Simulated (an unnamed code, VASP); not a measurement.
## Two plane-wave programs on Sr

INCAR

```
PREC = Accurate
ENCUT = 520
EDIFF = 1E-6
ISMEAR = 0
SIGMA = 0.1
LREAL = False
LASPH = True
NELM = 80
ALGO = Fast
ISIF = 2
LWAVE = False
LCHARG = True
GGA = PS
LELF = True
LVHAR = True
NBANDS = 17
```

Contents of KPOINTS:

```
regular mesh
0
Gamma
  12 12 12
```

The input POSCAR:

```
Sr
1.0
    4.6699047934      0.0000000000      0.0000000000
    0.0000000000      4.6699047934      0.0000000000
    0.0000000000      0.0000000000      4.5998562215
Sr
2
Direct
    0.0000000000      0.0000000000      0.0000000000
    0.5000000000      0.5000000000      0.5000000000
```

Input for the unnamed code:

```yaml
crystal:
  lattice:
    - [4.6699047934, 0.0, 0.0]
    - [0.0, 4.6699047934, 0.0]
    - [0.0, 0.0, 4.5998562215]
  atoms:
    - { symbol: Sr, position: [0.0, 0.0, 0.0] }
    - { symbol: Sr, position: [0.5, 0.5, 0.5] }
basis:
  ecutwfc: 420
kpoints:
  mp_grid: { grid: [12, 12, 12] }
hamiltonian:
  xc: pbesol
scf:
  occupations: { method: gaussian, width: 0.1 }
output:
  forces: true
  stress: true
  eigenvalues: true
```

Change from the starting cell: strain along c alone, the other axes held, atoms relaxed: -1.5 %.

Alike in both runs: task single point; functional PBEsol; k mesh 12 × 12 × 12; occupations gaussian, width 0.1 eV; no spin polarisation.

|  | VASP | unnamed code |
| --- | --- | --- |
| version | VASP 6.6.1 | unnamed code |
| potentials or method | VASP PAW PBE potentials, release 64 (Sr_sv) | scalar-relativistic, plane waves, PAW |
| plane-wave cutoff (eV) | 520 | 420 |
| valence electrons in the cell | 20 | 20 |

```tsv
	VASP	unnamed code	unnamed code less VASP
gap on the k mesh at the Fermi level (eV)	none	none	-
pressure (GPa)	0.2	0.2	-0.01
```

VASP's potentials were made for PBE, not for PBEsol. A gap of «none» marks a metal or a gap that the smearing closes. The functional is the same, so the differences come from potentials, cutoffs and numerics.

Time and hardware:

- unnamed code: 4.2 s of wall time on 1 thread of an AMD EPYC 9R45 (Zen 5), started by `dft run input.yaml --threads 1 --pin off --max-ram 2560MiB --backend cpu --events-out ev --progress --plain --runs-dir out`.

Each run was timed once on a host shared with other jobs, which can slow it. A time includes anything else that the run computed. The unnamed code was a development build.
